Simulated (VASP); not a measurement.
# CsCl in VASP: notebook

Aim: see how the results for CsCl move with the level of theory and the settings. Levels: PBE, r2SCAN. Tasks: single point.

Everything below comes from runs of VASP 6.6.1. Logs are shortened: lines on timing, memory, paths and dates and some standing lists are left out, and cuts for length are marked.

**1. The cell of the first run**

The structure is cubic, space group Fm-3m (No. 225). Conventional cell: a = 7.004 Å, b = 7.004 Å, c = 7.004 Å, α = 90.00°, β = 90.00°, γ = 90.00°. Cs (site symmetry m-3m) has 6 Cl at 3.50 Å within 4.6 Å. Within 4.6 Å of Cl (site symmetry m-3m) lie 6 Cs at 3.50 Å.

**2. Single point, PBE**

INCAR reads:

```
SYSTEM = CsCl
ALGO = Normal
EDIFF = 1E-6
ENCUT = 500
GGA = PE
GGA_COMPAT = .False.
ISIF = 2
ISMEAR = -1
LASPH = .True.
LCHARG = .True.
LELF = .True.
LREAL = .False.
LVHAR = .True.
LWAVE = .False.
NBANDS = 15
NELM = 120
PREC = Accurate
SIGMA = 0.02
```

KPOINTS reads:

```
k-points
0
Gamma
  6 6 6
  0 0 0
```

POSCAR reads:

```
CsCl
1.0
    0.0000000000      3.5020953315      3.5020953315
    3.5020953315      0.0000000000      3.5020953315
    3.5020953315      3.5020953315      0.0000000000
Cs Cl
1 1
Direct
    0.0000000000      0.0000000000      0.0000000000
    0.5000000000      0.5000000000      0.5000000000
```

Potentials or basis: VASP PAW PBE potentials, release 64 (Cs_sv, Cl).

Started as:

```bash
$ cat potpaw_PBE.64/Cs_sv/POTCAR potpaw_PBE.64/Cl/POTCAR > POTCAR
$ mpirun -np 1 vasp_std > vasp.out
```

OUTCAR:

```text
SYSTEM = CsCl
   EDIFF = 1E-6
   ENCUT = 500
   GGA = PE
   ISIF = 2
   ISMEAR = -1
   LASPH = .True.
   LREAL = .False.
   NELM = 120
   PREC = Accurate

 ion  position               nearest neighbor table
   1  0.000  0.000  0.000-
   2  0.500  0.500  0.500-

  LATTYP: Found a face centered cubic cell.
 ALAT       =     7.0041906630

  Lattice vectors:

 A1 = (   0.0000000000,   3.5020953315,   3.5020953315)
 A2 = (   3.5020953315,   0.0000000000,   3.5020953315)
 A3 = (   3.5020953315,   3.5020953315,   0.0000000000)

Analysis of symmetry for initial positions (statically):
=====================================================================
 Subroutine PRICEL returns:
 Original cell was already a primitive cell.

 Routine SETGRP: Setting up the symmetry group for a
 face centered cubic supercell.

 Subroutine GETGRP returns: Found 48 space group operations
 (whereof 48 operations were pure point group operations)
 out of a pool of 48 trial point group operations.

The static configuration has the point symmetry O_h .

Analysis of symmetry for dynamics (positions and initial velocities):
=====================================================================
 Subroutine PRICEL returns:
 Original cell was already a primitive cell.

 Routine SETGRP: Setting up the symmetry group for a
 face centered cubic supercell.

 Subroutine GETGRP returns: Found 48 space group operations
 (whereof 48 operations were pure point group operations)
 out of a pool of 48 trial point group operations.

The dynamic configuration has the point symmetry O_h .

 Subroutine INISYM returns: Found 48 space group operations
 (whereof 48 operations are pure point group operations),
 and found     1 'primitive' translations

----------------------------------------------------------------------------------------

                                     Primitive cell

  volume of cell :      85.9041

  direct lattice vectors                    reciprocal lattice vectors
     0.000000000  3.502095332  3.502095332    -0.142771670  0.142771670  0.142771670
     3.502095332  0.000000000  3.502095332     0.142771670 -0.142771670  0.142771670
     3.502095332  3.502095332  0.000000000     0.142771670  0.142771670 -0.142771670

  length of vectors
     4.952710715  4.952710715  4.952710715     0.247287787  0.247287787  0.247287787

  position of ions in fractional coordinates (direct lattice)
     0.000000000  0.000000000  0.000000000
     0.500000000  0.500000000  0.500000000

  ion indices of the primitive-cell ions
   primitive index   ion index
                 1           1
                 2           2

----------------------------------------------------------------------------------------

 KPOINTS: k-points

Automatic generation of k-mesh.
 Grid dimensions read from file:
 generate k-points for:    6    6    6

 Generating k-lattice:

  Cartesian coordinates                     Fractional coordinates (reciprocal lattice)
    -0.023795278  0.023795278  0.023795278     0.166666667  0.000000000  0.000000000
     0.023795278 -0.023795278  0.023795278     0.000000000  0.166666667  0.000000000
     0.023795278  0.023795278 -0.023795278     0.000000000  0.000000000  0.166666667

  Length of vectors
     0.041214631  0.041214631  0.041214631

  Shift w.r.t. Gamma in fractional coordinates (k-lattice)
     0.000000000  0.000000000  0.000000000

 Subroutine IBZKPT returns following result:
 ===========================================

 Found     16 irreducible k-points:

 Following reciprocal coordinates:
            Coordinates               Weight
  0.000000  0.000000  0.000000      1.000000
  0.166667  0.000000  0.000000      8.000000
  0.333333  0.000000  0.000000      8.000000
  0.500000  0.000000  0.000000      4.000000
  0.166667  0.166667  0.000000      6.000000
  0.333333  0.166667  0.000000     24.000000
[... 8 lines left out ...]
 -0.333333  0.333333  0.166667     24.000000
 -0.333333  0.500000  0.166667     12.000000
   k-points           NKPTS =     16   k-points in BZ     NKDIM =     16   number of bands    NBANDS=     15
   number of dos      NEDOS =    301   number of ions     NIONS =      2
   total plane-waves  NPLWV =  46656
   dimension x,y,z NGX =    36 NGY =   36 NGZ =   36
   dimension x,y,z NGXF=    72 NGYF=   72 NGZF=   72
   ions per type =               1   1
   NGX,Y,Z   is equivalent  to a cutoff of  12.08, 12.08, 12.08 a.u.
   NGXF,Y,Z  is equivalent  to a cutoff of  24.17, 24.17, 24.17 a.u.
 SYSTEM =  CsCl
   PREC   = accura    normal or accurate (medium, high low for compatibility)
   ISTART =      0    job   : 0-new  1-cont  2-samecut
   ICHARG =      2    charge: 1-file 2-atom 10-const
   ISPIN  =      1    spin polarized calculation?
   LNONCOLLINEAR =      F non collinear calculations
   LSORBIT =      F    spin-orbit coupling
   LASPH  =      T    aspherical Exc in radial PAW
   ENCUT  =  500.0 eV  36.75 Ry    6.06 a.u.   9.03  9.03  9.03*2*pi/ulx,y,z
   NELM   =    120;   NELMIN=  2; NELMDL= -5     # of ELM steps
   EDIFF  = 0.1E-05   stopping-criterion for ELM
   LREAL  =      F    real-space projection
   EDIFFG = 0.1E-04   stopping-criterion for IOM
   NSW    =      0    number of steps for IOM
   IBRION =     -1    ionic relax: 0-MD 1-quasi-New 2-CG
   NFREE  =      0    steps in history (QN), initial steepest desc. (CG)
   ISIF   =      2    stress and relaxation
   ISYM   =      2    0-nonsym 1-usesym 2-fastsym
   POTIM  = 0.5000    time-step for ionic-motion
   TEBEG  =    0.0;   TEEND  =   0.0 temperature during run
   PSTRESS=    0.0 pullay stress
   NELECT =      16.0000    total number of electrons
   NUPDOWN=      -1.0000    fix difference up-down
   EMIN   =  10.00;   EMAX   =-10.00  energy-range for DOS
   EFERMI =   0.00;   METHOD = LEGACY
   ISMEAR =    -1;   SIGMA  =   0.02  broadening in eV -4-tet -1-fermi 0-gaus
   EFERMI_NEDOS =   21; number of points for ismear=-14 and -15
   IALGO  =     38    algorithm
   IMIX   =      4    mixing-type and parameters
     AMIX     =   0.40;   BMIX     =  1.00
     AMIX_MAG =   1.60;   BMIX_MAG =  1.00
  volume/ion in A,a.u.               =      42.95       289.85
  Fermi-wavevector in a.u.,A,eV,Ry     =   0.934925  1.766752 11.892650  0.874085
  Thomas-Fermi vector in A             =   2.061780
   LORBIT       =      0    0 simple, 1 ext, 2 COOP (PROOUT), +10 PAW based schemes
   GGA     = PE    functional components
   LHFCALC =     F    Hartree Fock is set to
   AEXX    =    0.0000 exact exchange contribution
   IVDW    =     0    specifies the selected vdW correction
   LEPSILON=     F    determine dielectric tensor
   LRPA    =     F    only Hartree local field effects (RPA)
 non-spin polarized calculation
  energy-cutoff  :      500.00
  volume of cell :       85.90
 maximum number of plane-waves:      2202
   NGX = 19   NGY = 19   NGZ = 19

 number of electron      15.9999999 magnetization

 Free energy of the ion-electron system (eV)
  ---------------------------------------------------
  ext. energy  EPLUGINS =         0.00000000
  ---------------------------------------------------
  free energy    TOTEN  =        -6.63322358 eV

  energy without entropy =       -6.63322358  energy(sigma->0) =       -6.63322358

 E-fermi :  -1.1204     XC(G=0):  -7.2160

 val. band max:       -1.5629610592   @ k =   0.5000   0.5000   0.0000
 cond. band min:       3.3528298436   @ k =   0.0000   0.0000   0.0000
 fundamental gap:      4.9157909028
 Fermi energy:        -1.1204145919

 k-point     1 :       0.0000    0.0000    0.0000
  band No.  band energies     occupation
      1     -20.5123      2.00000
      2     -13.4492      2.00000
      3      -7.2295      2.00000
      4      -7.2295      2.00000
      5      -7.2295      2.00000
      6      -1.5815      2.00000
      7      -1.5815      2.00000
      8      -1.5815      2.00000
      9       3.3528      0.00000
     10       5.4651      0.00000
     11       5.4651      0.00000
     12       5.4651      0.00000
     13       6.3787      0.00000
     14       6.3787      0.00000
     15       9.2689      0.00000

 k-point     2 :       0.1667    0.0000    0.0000
  band No.  band energies     occupation
      1     -20.5040      2.00000
      2     -13.4639      2.00000
      3      -7.2577      2.00000
      4      -7.2326      2.00000
      5      -7.2326      2.00000
      6      -1.7652      2.00000
      7      -1.6737      2.00000
      8      -1.6737      2.00000
      9       3.9212      0.00000
     10       5.3580      0.00000
     11       5.7670      0.00000
     12       5.7670      0.00000
     13       6.7664      0.00000
     14       6.7664      0.00000
     15      10.1726      0.00000

 k-point     3 :       0.3333    0.0000    0.0000
  band No.  band energies     occupation
      1     -20.4871      2.00000
      2     -13.4935      2.00000
      3      -7.3139      2.00000
      4      -7.2386      2.00000
      5      -7.2386      2.00000
      6      -2.0733      2.00000
      7      -1.8469      2.00000
      8      -1.8469      2.00000
      9       5.0694      0.00000
     10       5.5586      0.00000
     11       6.5574      0.00000
     12       6.5574      0.00000
     13       7.7673      0.00000
     14       7.7673      0.00000
     15      10.3906      0.00000
[... 199 lines left out ...]
 k-point    15 :      -0.3333    0.3333    0.1667
  band No.  band energies     occupation
      1     -20.4719      2.00000
      2     -13.4816      2.00000
      3      -7.4712      2.00000
      4      -7.4543      2.00000
      5      -7.2584      2.00000
      6      -1.9927      2.00000
      7      -1.7044      2.00000
      8      -1.6752      2.00000
      9       5.3615      0.00000
     10       5.4821      0.00000
     11       6.7067      0.00000
     12       7.6994      0.00000
     13       8.2052      0.00000
     14       8.5442      0.00000
     15       9.5153      0.00000

 k-point    16 :      -0.3333    0.5000    0.1667
  band No.  band energies     occupation
      1     -20.4699      2.00000
      2     -13.4680      2.00000
      3      -7.5813      2.00000
      4      -7.4573      2.00000
      5      -7.2917      2.00000
      6      -1.8662      2.00000
      7      -1.5881      2.00000
      8      -1.5833      2.00000
      9       4.5918      0.00000
     10       6.1996      0.00000
     11       6.3150      0.00000
     12       7.8041      0.00000
     13       8.0670      0.00000
     14       8.6680      0.00000
     15       9.6593      0.00000

------------------------ aborting loop because EDIFF is reached ----------------------------------------

  FORCE on cell =-STRESS in cart. coord.  units (eV):
  Direction    XX          YY          ZZ          XY          YZ          ZX
  --------------------------------------------------------------------------------------
  -------------------------------------------------------------------------------------
  Total        0.2227804      0.2227804      0.2227804      0.0000000     -0.0000000      0.0000000
  in kB        4.1550250      4.1550250      4.1550250      0.0000000     -0.0000000      0.0000000
  external PRESSURE =       4.1550250 kB  Pullay stress =       0.0000000 kB

 VOLUME and BASIS-vectors are now :
 -----------------------------------------------------------------------------
  energy-cutoff  :      500.00
  volume of cell :       85.90
      direct lattice vectors                 reciprocal lattice vectors
     0.000000000  3.502095332  3.502095332    -0.142771670  0.142771670  0.142771670
     3.502095332  0.000000000  3.502095332     0.142771670 -0.142771670  0.142771670
     3.502095332  3.502095332  0.000000000     0.142771670  0.142771670 -0.142771670

 POSITION                                       TOTAL-FORCE (eV/Angst)
 -----------------------------------------------------------------------------------
      0.00000      0.00000      0.00000         0.000000      0.000000      0.000000
      3.50210      3.50210      3.50210        -0.000000     -0.000000     -0.000000
 -----------------------------------------------------------------------------------
    total drift:                                0.000000      0.000000      0.000000

  FREE ENERGIE OF THE ION-ELECTRON SYSTEM (eV)
  ---------------------------------------------------
  free  energy   TOTEN  =        -6.6332235789 eV

  energy  without entropy=       -6.6332235789  energy(sigma->0) =       -6.63322358
```

Run time: 21 s. Hardware: 1 thread of Intel Xeon Platinum 8259CL at 2.50GHz (Skylake/Cascade Lake), shared host; peak memory 0.21 GiB.

Results:

| Quantity | Value |
| --- | --- |
| Free energy | -6.6332 eV |
| Pressure | 0.4 GPa |
| Band gap on the k mesh | 4.92 eV (least direct gap 4.93 eV) |

Levels at points of the mesh, in eV from the valence-band top:
| k point | band 5 | band 6 | band 7 | band 8 | band 9 | band 10 | band 11 | band 12 |
| --- | --- | --- | --- | --- | --- | --- | --- | --- |
| (0.00, 0.00, 0.00) | -5.67 | -0.02 | -0.02 | -0.02 | 4.92 | 7.03 | 7.03 | 7.03 |
| (0.50, 0.00, 0.00) | -5.68 | -0.64 | -0.37 | -0.37 | 6.95 | 7.81 | 8.71 | 8.71 |
| (0.50, 0.50, 0.00) | -5.83 | -0.01 | 0.00 | 0.00 | 5.51 | 7.35 | 8.94 | 9.19 |

Caveat: spin-orbit coupling is left out, which moves the levels of the heavy elements. A k mesh can miss the band edges.

**3. Single point, PBE (epitaxial xy strain -1.8%)**

INCAR reads:

```
ALGO     = Normal         # electronic algorithm
EDIFF    = 1E-6           # SCF threshold, eV
ENCUT    = 500            # plane-wave cutoff, eV
GGA      = PE             # functional
GGA_COMPAT= False        
ISIF     = 2              # what is computed and relaxed
ISMEAR   = -1             # smearing method
LASPH    = True           # aspherical terms in the spheres
LCHARG   = True           # write CHGCAR
LELF     = True           # ELF
LREAL    = False          # projectors in reciprocal space
LVHAR    = True         
LWAVE    = False          # write WAVECAR
NBANDS   = 15             # bands
NELM     = 120            # most SCF steps
PREC     = Accurate       # precision mode
SIGMA    = 0.02           # smearing width, eV
```

KPOINTS reads:

```
k-points
0
Gamma
  6 6 6
```

POSCAR reads:

```
CsCl
1.0
    0.0000000000      3.4387074060      3.5211567595
    3.4387074060      0.0000000000      3.5211567595
    3.4387074060      3.4387074060      0.0000000000
Cs Cl
1 1
Direct
    0.0000000000      0.0000000000      0.0000000000
    0.5000000000      0.5000000000      0.5000000000
```

Potentials or basis: VASP PAW PBE potentials, release 64 (Cs_sv, Cl).

Started as:

```bash
$ cat potpaw_PBE.64/Cs_sv/POTCAR potpaw_PBE.64/Cl/POTCAR > POTCAR
$ mpirun -np 1 vasp_std > vasp.out
```

Run time: 34 s. Hardware: 1 thread of Intel Xeon Platinum 8259CL at 2.50GHz (Skylake/Cascade Lake), shared host; peak memory 0.21 GiB.

It converged, with:

```yaml
Free_energy: -6.6189 eV
Pressure: 0.9 GPa
Band_gap_on_the_k_mesh: 4.97 eV (least direct gap 5.01 eV)
```

Stress tensor (GPa, compression positive):
```
1.17 0.00 0.00
0.00 1.17 0.00
0.00 0.00 0.44
```

Levels at points of the mesh, in eV from the valence-band top:
```csv
k point,band 6,band 7,band 8,band 9,band 10,band 11
"(0.00, 0.00, 0.00)",-0.09,-0.04,-0.04,4.97,6.93,7.06
"(0.50, 0.00, 0.00)",-0.72,-0.44,-0.43,7.00,7.88,8.75
"(0.50, 0.50, 0.00)",-0.07,-0.01,-0.01,5.47,7.43,8.96
"(0.50, 0.00, 0.50)",-0.06,0.00,0.00,5.44,7.44,9.00
```

Caveat: the cell differs from its parent crystal (epitaxial xy strain -1.8%); spin-orbit coupling is left out, which moves the levels of the heavy elements.

**4. Single point, PBE (uniaxial x strain +2.1%)**

INCAR reads:

```
ALGO = Normal ; EDIFF = 1E-6
ENCUT = 500 ; GGA = PE
GGA_COMPAT = F ; ISIF = 2
ISMEAR = -1 ; LASPH = T
LCHARG = F ; LREAL = F
LWAVE = F ; NBANDS = 15
NELM = 120 ; PREC = Accurate
SIGMA = 0.02
```

KPOINTS is that of step 3.

POSCAR reads:

```
CsCl
1.0
    0.0000000000      3.5020953315      3.5020953315
    3.5742384953      0.0000000000      3.5020953315
    3.5742384953      3.5020953315      0.0000000000
Cs Cl
1 1
Direct
    0.0000000000      0.0000000000      0.0000000000
    0.5000000000      0.5000000000      0.5000000000
```

Started as:

```bash
$ cat potpaw_PBE.64/Cs_sv/POTCAR potpaw_PBE.64/Cl/POTCAR > POTCAR
$ mpirun -np 1 vasp_std > vasp.out
```

It took 28 s on 1 thread of Intel Xeon Platinum 8259CL at 2.50GHz (Skylake/Cascade Lake), shared host; peak memory 0.21 GiB.

It converged, with:

| Quantity | Value |
| --- | --- |
| Free energy | -6.6349 eV |
| Pressure | 0.2 GPa |
| Band gap on the k mesh | 4.84 eV (least direct gap 4.86 eV) |

Stress tensor (GPa, compression positive):
```
-0.16  0.00  0.00
 0.00  0.31  0.00
 0.00  0.00  0.31
```

Levels at points of the mesh, in eV from the valence-band top:
```tsv
k point	band 5	band 6	band 7	band 8	band 9	band 10	band 11	band 12
(0.00, 0.00, 0.00)	-5.72	-0.05	-0.02	-0.02	4.84	6.93	7.04	7.04
(0.50, 0.00, 0.00)	-5.73	-0.63	-0.36	-0.35	6.88	7.71	8.60	8.66
(0.50, 0.50, 0.00)	-5.87	-0.04	-0.02	0.00	5.50	7.26	8.89	9.10
(0.00, 0.50, 0.50)	-5.87	-0.07	-0.01	-0.01	5.52	7.25	8.86	9.03
```

Caveat: the cell differs from its parent crystal (uniaxial x strain +2.1%); spin-orbit coupling is left out, which moves the levels of the heavy elements.

[end of part 1 of 2]
